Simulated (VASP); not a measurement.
Input of a VASP 6.6.1 run:

INCAR

```
ALGO     = Normal         # electronic algorithm
EDIFF    = 1E-7           # SCF threshold, eV
ENCUT    = 520            # plane-wave cutoff, eV
GGA      = CA             # functional
ISIF     = 2              # what is computed and relaxed
ISMEAR   = 1              # smearing method
LASPH    = True           # aspherical terms in the spheres
LCHARG   = False          # write CHGCAR
LREAL    = Auto         
LWAVE    = False          # write WAVECAR
NBANDS   = 154            # bands
NELM     = 100            # most SCF steps
PREC     = Accurate       # precision mode
SIGMA    = 0.15           # smearing width, eV
```

KPOINTS

```
k-points
0
Gamma
  2 2 2
```

Contents of POSCAR:

```
Sr8Tl15
1.0
   10.2306323100     -0.0000014600      0.0000000000
   -5.1153174200      8.8599867400      0.0000000000
    0.0000000000      0.0000000000      8.2839107700
Tl Sr
15 8
Direct
    0.1671678218      0.3343343880      0.4612998747
    0.3337444954      0.1677913896      0.9470470190
    0.1671533533      0.3343693767      0.0293972264
    0.3353522642      0.1662650896      0.5468353204
    0.1587987000      0.8301868217      0.4539173712
    0.3337818628      0.6675342369      0.9469848502
    0.1679665919      0.8347617736      0.0555438141
    0.3353237473      0.6706195691      0.5468215588
    0.8339969394      0.1677635939      0.9470025955
    0.6668372652      0.3336660720      0.0555088065
    0.8309114724      0.1662281509      0.5468272324
    0.6713921477      0.8301367932      0.4539599839
    0.8339003689      0.6677300307      0.9814523871
    0.6668205897      0.8347070025      0.0555020464
    0.6713948223      0.3427759058      0.4538624455
    0.0068627546      0.0137341075      0.2462392530
   -0.0045912352     -0.0091529490      0.7480291824
    0.0068758273      0.4946930666      0.2462881430
   -0.0046058010      0.5061200569      0.7480736058
    0.5005696325      0.0010593392      0.2484296436
    0.5005101699      0.0010201743      0.7517335921
    0.4877911157      0.4946947259      0.2463034739
    0.5107521725      0.5061405708      0.7480947311
```

Potentials or basis: VASP PAW LDA potentials, release 64 (Tl_d, Sr_sv).

The run is started by

```bash
$ cat potpaw_LDA.64/Tl_d/POTCAR potpaw_LDA.64/Sr_sv/POTCAR > POTCAR
$ mpirun -np 1 vasp_std > vasp.out
```

Question: Estimate the pressure.

Answer: -2.4 GPa.

Question: What does it give for the largest force?

Answer: 0.043 eV/Å.

Stress tensor (GPa, compression positive):
```
-2.40  0.00  0.00
 0.00 -2.40  0.00
 0.00  0.00 -2.26
```

Caveat: the k points lie up to 0.38 Å⁻¹ apart.

Cost: the LDA single point behind this (23 atoms in its input) took 20 min on one MPI rank of Intel Xeon 6975P-C (Granite Rapids). The host was shared with other jobs, which can slow a run.
